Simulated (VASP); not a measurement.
# MnHg (Pm-3m) in VASP: further runs, part 2 of 2

VASP 6.6.1.

### 3 Single point, PBE

File INCAR:

```
ALGO = Normal
EDIFF = 1E-6
ENCUT = 520
GGA = PE
ISIF = 2
ISMEAR = -1
LASPH = T
LCHARG = F
LREAL = F
LWAVE = F
NBANDS = 20
NELM = 60
PREC = Accurate
SIGMA = 0.05
```

File KPOINTS:

```
k-points
0
Gamma
  8 8 8
```

File POSCAR:

```
MnHg
1.0
    3.3150000000      0.0000000000      0.0000000000
    0.0000000000      3.3150000000      0.0000000000
    0.0000000000      0.0000000000      3.3150000000
Hg Mn
1 1
Direct
    0.0000000000      0.0000000000      0.0000000000
    0.5000000000      0.5000000000      0.5000000000
```

Potentials or basis: VASP PAW PBE potentials, release 64 (Hg, Mn_pv).

Command:

```
cat potpaw_PBE.64/Hg/POTCAR potpaw_PBE.64/Mn_pv/POTCAR > POTCAR
mpirun -np 1 vasp_std > vasp.out
```

OUTCAR:

```text
EDIFF = 1E-6
   ENCUT = 520
   GGA = PE
   ISIF = 2
   ISMEAR = -1
   LASPH = T
   LREAL = F
   NELM = 60
   PREC = Accurate

 ion  position               nearest neighbor table
   1  0.000  0.000  0.000-   2 2.87   2 2.87   2 2.87   2 2.87   2 2.87   2 2.87   2 2.87   2 2.87

   2  0.500  0.500  0.500-   1 2.87   1 2.87   1 2.87   1 2.87   1 2.87   1 2.87   1 2.87   1 2.87

  LATTYP: Found a simple cubic cell.
 ALAT       =     3.3150000000

  Lattice vectors:

 A1 = (   3.3150000000,   0.0000000000,   0.0000000000)
 A2 = (   0.0000000000,   3.3150000000,   0.0000000000)
 A3 = (   0.0000000000,   0.0000000000,   3.3150000000)

Analysis of symmetry for initial positions (statically):
=====================================================================
 Subroutine PRICEL returns:
 Original cell was already a primitive cell.

 Routine SETGRP: Setting up the symmetry group for a
 simple cubic supercell.

 Subroutine GETGRP returns: Found 48 space group operations
 (whereof 48 operations were pure point group operations)
 out of a pool of 48 trial point group operations.

The static configuration has the point symmetry O_h .

Analysis of symmetry for dynamics (positions and initial velocities):
=====================================================================
 Subroutine PRICEL returns:
 Original cell was already a primitive cell.

 Routine SETGRP: Setting up the symmetry group for a
 simple cubic supercell.

 Subroutine GETGRP returns: Found 48 space group operations
 (whereof 48 operations were pure point group operations)
 out of a pool of 48 trial point group operations.

The dynamic configuration has the point symmetry O_h .

 Subroutine INISYM returns: Found 48 space group operations
 (whereof 48 operations are pure point group operations),
 and found     1 'primitive' translations

----------------------------------------------------------------------------------------

                                     Primitive cell

  volume of cell :      36.4293

  direct lattice vectors                    reciprocal lattice vectors
     3.315000000  0.000000000  0.000000000     0.301659125  0.000000000  0.000000000
     0.000000000  3.315000000  0.000000000     0.000000000  0.301659125  0.000000000
     0.000000000  0.000000000  3.315000000     0.000000000  0.000000000  0.301659125

  length of vectors
     3.315000000  3.315000000  3.315000000     0.301659125  0.301659125  0.301659125

  position of ions in fractional coordinates (direct lattice)
     0.000000000  0.000000000  0.000000000
     0.500000000  0.500000000  0.500000000

  ion indices of the primitive-cell ions
   primitive index   ion index
                 1           1
                 2           2

----------------------------------------------------------------------------------------

 KPOINTS: k-points

Automatic generation of k-mesh.
 Grid dimensions read from file:
 generate k-points for:    8    8    8

 Generating k-lattice:

  Cartesian coordinates                     Fractional coordinates (reciprocal lattice)
     0.037707391  0.000000000  0.000000000     0.125000000  0.000000000  0.000000000
     0.000000000  0.037707391  0.000000000     0.000000000  0.125000000  0.000000000
     0.000000000  0.000000000  0.037707391     0.000000000  0.000000000  0.125000000

  Length of vectors
     0.037707391  0.037707391  0.037707391

  Shift w.r.t. Gamma in fractional coordinates (k-lattice)
     0.000000000  0.000000000  0.000000000

 Subroutine IBZKPT returns following result:
 ===========================================

 Found     35 irreducible k-points:

 Following reciprocal coordinates:
            Coordinates               Weight
  0.000000  0.000000  0.000000      1.000000
  0.125000  0.000000  0.000000      6.000000
  0.250000  0.000000  0.000000      6.000000
  0.375000  0.000000  0.000000      6.000000
  0.500000  0.000000  0.000000      3.000000
  0.125000  0.125000  0.000000     12.000000
[... 16 lines left out ...]
  0.375000  0.375000  0.125000     24.000000
  0.500000  0.375000  0.125000     24.000000
 [... further k-points ...]
   k-points           NKPTS =     35   k-points in BZ     NKDIM =     35   number of bands    NBANDS=     20
   number of dos      NEDOS =    301   number of ions     NIONS =      2
   total plane-waves  NPLWV =  21952
   dimension x,y,z NGX =    28 NGY =   28 NGZ =   28
   dimension x,y,z NGXF=    56 NGYF=   56 NGZF=   56
   ions per type =               1   1
   NGX,Y,Z   is equivalent  to a cutoff of  14.04, 14.04, 14.04 a.u.
   NGXF,Y,Z  is equivalent  to a cutoff of  28.08, 28.08, 28.08 a.u.
 SYSTEM =  unknown system
   PREC   = accura    normal or accurate (medium, high low for compatibility)
   ISTART =      0    job   : 0-new  1-cont  2-samecut
   ICHARG =      2    charge: 1-file 2-atom 10-const
   ISPIN  =      1    spin polarized calculation?
   LNONCOLLINEAR =      F non collinear calculations
   LSORBIT =      F    spin-orbit coupling
   LASPH  =      T    aspherical Exc in radial PAW
   ENCUT  =  520.0 eV  38.22 Ry    6.18 a.u.   6.16  6.16  6.16*2*pi/ulx,y,z
   NELM   =     60;   NELMIN=  2; NELMDL= -5     # of ELM steps
   EDIFF  = 0.1E-05   stopping-criterion for ELM
   LREAL  =      F    real-space projection
   EDIFFG = 0.1E-04   stopping-criterion for IOM
   NSW    =      0    number of steps for IOM
   IBRION =     -1    ionic relax: 0-MD 1-quasi-New 2-CG
   NFREE  =      0    steps in history (QN), initial steepest desc. (CG)
   ISIF   =      2    stress and relaxation
   ISYM   =      2    0-nonsym 1-usesym 2-fastsym
   POTIM  = 0.5000    time-step for ionic-motion
   TEBEG  =    0.0;   TEEND  =   0.0 temperature during run
   PSTRESS=    0.0 pullay stress
   NELECT =      25.0000    total number of electrons
   NUPDOWN=      -1.0000    fix difference up-down
   EMIN   =  10.00;   EMAX   =-10.00  energy-range for DOS
   EFERMI =   0.00;   METHOD = LEGACY
   ISMEAR =    -1;   SIGMA  =   0.05  broadening in eV -4-tet -1-fermi 0-gaus
   EFERMI_NEDOS =   21; number of points for ismear=-14 and -15
   IALGO  =     38    algorithm
   IMIX   =      4    mixing-type and parameters
     AMIX     =   0.40;   BMIX     =  1.00
     AMIX_MAG =   1.60;   BMIX_MAG =  1.00
  volume/ion in A,a.u.               =      18.21       122.92
  Fermi-wavevector in a.u.,A,eV,Ry     =   1.444014  2.728790 28.370534  2.085175
  Thomas-Fermi vector in A             =   2.562356
   LORBIT       =      0    0 simple, 1 ext, 2 COOP (PROOUT), +10 PAW based schemes
   GGA     = PE    functional components
   LHFCALC =     F    Hartree Fock is set to
   AEXX    =    0.0000 exact exchange contribution
   IVDW    =     0    specifies the selected vdW correction
   LEPSILON=     F    determine dielectric tensor
   LRPA    =     F    only Hartree local field effects (RPA)
 non-spin polarized calculation
  energy-cutoff  :      520.00
  volume of cell :       36.43
 maximum number of plane-waves:       992
 NGX is ok and might be reduce to    28
   NGX = 13   NGY = 13   NGZ = 13

 number of electron      25.0000012 magnetization

 Free energy of the ion-electron system (eV)
  ---------------------------------------------------
  ext. energy  EPLUGINS =         0.00000000
  ---------------------------------------------------
  free energy    TOTEN  =        -7.04897367 eV

  energy without entropy =       -7.00571382  energy(sigma->0) =       -7.02734374

 E-fermi :   4.7505     XC(G=0): -11.7308

 val. band max:        4.7470669474   @ k =   0.1250   0.1250   0.0000
 cond. band min:       4.8049970588   @ k =   0.2500   0.2500   0.1250
 fundamental gap:      0.0579301114
 Fermi energy:         4.7505070357

 k-point     1 :       0.0000    0.0000    0.0000
  band No.  band energies     occupation
      1     -42.8905      2.00000
      2     -42.8905      2.00000
      3     -42.8905      2.00000
      4      -4.0704      2.00000
      5      -2.9423      2.00000
      6      -2.9423      2.00000
[... 12 lines left out ...]
     19      17.0121      0.00000
     20      17.0121      0.00000
[... 507 lines left out ...]
 k-point    24 :       0.5000    0.3750    0.1250
  band No.  band energies     occupation
      1     -42.9064      2.00000
      2     -42.9037      2.00000
      3     -42.8907      2.00000
      4      -2.9477      2.00000
      5      -2.5203      2.00000
      6      -2.3117      2.00000
[... 12 lines left out ...]
     19      15.5775      0.00000
     20      17.6673      0.00000

 [... further k-points ...]

------------------------ aborting loop because EDIFF is reached ----------------------------------------

  FORCE on cell =-STRESS in cart. coord.  units (eV):
  Direction    XX          YY          ZZ          XY          YZ          ZX
  --------------------------------------------------------------------------------------
  -------------------------------------------------------------------------------------
  Total       -3.2694110     -3.2694110     -3.2694110      0.0000000      0.0000000     -0.0000000
  in kB     -143.7902702   -143.7902702   -143.7902702      0.0000000      0.0000000     -0.0000000
  external PRESSURE =    -143.7902702 kB  Pullay stress =       0.0000000 kB

 VOLUME and BASIS-vectors are now :
 -----------------------------------------------------------------------------
  energy-cutoff  :      520.00
  volume of cell :       36.43
      direct lattice vectors                 reciprocal lattice vectors
     3.315000000  0.000000000  0.000000000     0.301659125  0.000000000  0.000000000
     0.000000000  3.315000000  0.000000000     0.000000000  0.301659125  0.000000000
     0.000000000  0.000000000  3.315000000     0.000000000  0.000000000  0.301659125

 POSITION                                       TOTAL-FORCE (eV/Angst)
 -----------------------------------------------------------------------------------
      0.00000      0.00000      0.00000         0.000000      0.000000      0.000000
      1.65750      1.65750      1.65750         0.000000      0.000000      0.000000
 -----------------------------------------------------------------------------------
    total drift:                                0.000000      0.000000      0.000000

  FREE ENERGIE OF THE ION-ELECTRON SYSTEM (eV)
  ---------------------------------------------------
  free  energy   TOTEN  =        -7.0489736723 eV

  energy  without entropy=       -7.0057138174  energy(sigma->0) =       -7.02734374
```

stdout:

```text
POSCAR found type information on POSCAR HgMn
 POSCAR found :  2 types and       2 ions
 scaLAPACK will be used
 LDA part: xc-table for (Slater+PW92), standard interpolation
 POSCAR, INCAR and KPOINTS ok, starting setup
 FFT: planning ... GRIDC
 FFT: planning ... GRID_SOFT
 FFT: planning ... GRID
 WAVECAR not read
 entering main loop
```

Run time: 43 s. Hardware: 1 thread of Intel Xeon 8259CL, shared host; peak memory 0.17 GiB.

What came out:

```
Free energy            : -7.0490 eV
Pressure               : -14.4 GPa
Band gap on the k mesh : zero (an odd number of electrons rules out a gap without spin polarisation)
```

Caveat: the cell stands under tension; spin-orbit coupling is left out, which moves the levels of the heavy elements; the run has no spin polarisation.

### 4 Single point, PBE, collinear spin, ferromagnetic start

File INCAR:

```
ALGO = Fast
EDIFF = 1E-6
ENCUT = 520
GGA = PE
ISIF = 2
ISMEAR = -1
ISPIN = 2
LASPH = T
LCHARG = T
LELF = T
LMAXMIX = 4
LORBIT = 11
LREAL = F
LVHAR = T
LWAVE = F
MAGMOM = 0 0.28
NBANDS = 24
NELM = 150
PREC = Accurate
SIGMA = 0.05
```

KPOINTS is that of step 3.

POSCAR is that of step 3.

Command:

```
cat potpaw_PBE.64/Hg/POTCAR potpaw_PBE.64/Mn_pv/POTCAR > POTCAR
mpirun -np 1 vasp_std > vasp.out
```

It took 2.7 min on 1 thread of Intel Xeon 8259CL, shared host; peak memory 0.2 GiB.

The run converged. Its results:

- Free energy: -8.4976 eV
- Pressure: 1.0 GPa
- Net moment: 3.91 μB per cell
- Site moments: Hg -0.06; Mn +3.83 μB
- Valence electrons inside the program's atomic spheres: Hg 10.59; Mn 11.40

Levels at points of the mesh, in eV from the Fermi level:
Spin up:
```tsv
k point	band 11	band 12	band 13	band 14	band 15	band 16	band 17	band 18
(0.00, 0.00, 0.00)	-2.94	-2.06	-2.06	-2.06	4.90	4.90	4.90	8.59
(0.50, 0.00, 0.00)	-3.30	-2.75	-2.75	-2.27	-1.58	10.06	10.06	10.57
(0.50, 0.50, 0.00)	-2.08	-2.08	-2.03	-1.65	-1.65	0.64	2.89	11.80
(0.50, 0.50, 0.50)	-3.71	-2.01	-2.01	0.46	4.14	4.14	4.14	4.50
```
Spin down:
```tsv
k point	band 8	band 9	band 10	band 11	band 12	band 13	band 14	band 15
(0.00, 0.00, 0.00)	-7.05	-7.05	0.35	0.35	1.48	1.48	1.48	5.26
(0.50, 0.00, 0.00)	-6.95	-4.98	-4.43	0.00	0.43	0.43	1.29	2.06
(0.50, 0.50, 0.00)	-6.50	-3.49	-1.41	-1.41	0.51	1.31	1.31	1.91
(0.50, 0.50, 0.50)	-6.47	-1.56	-1.56	-1.56	0.33	1.94	1.94	5.58
```

Caveat: spin-orbit coupling is left out, which moves the levels of the heavy elements.

### 5 Overview

| level | potentials or basis | spin | cutoff (eV) | smearing | gap on the mesh (eV) | pressure (GPa) | moment (μB) |
| --- | --- | --- | --- | --- | --- | --- | --- |
| LDA | VASP PAW LDA potentials, release 64 (Hg_sv_GW, Mn_sv) | collinear, ferromagnetic start | 600 | gaussian 0.02 eV | none | -11.0 | 3.72 |
| PBE | VASP PAW PBE potentials, release 64 (Hg, Mn_pv) | off | 520 | fermi-dirac 0.05 eV | none | -14.4 | - |
| PBE | VASP PAW PBE potentials, release 64 (Hg, Mn_pv) | collinear, ferromagnetic start | 520 | fermi-dirac 0.05 eV | none | 1.0 | 3.91 |

Alike in all rows: task single point; cell as given; k mesh 8 × 8 × 8.

Caveats: spin-orbit coupling is left out, which moves the levels of the heavy elements; the cell stands under tension (at least some runs).

Total energies depend on the potentials used, so only differences within one code and one set of settings carry meaning.
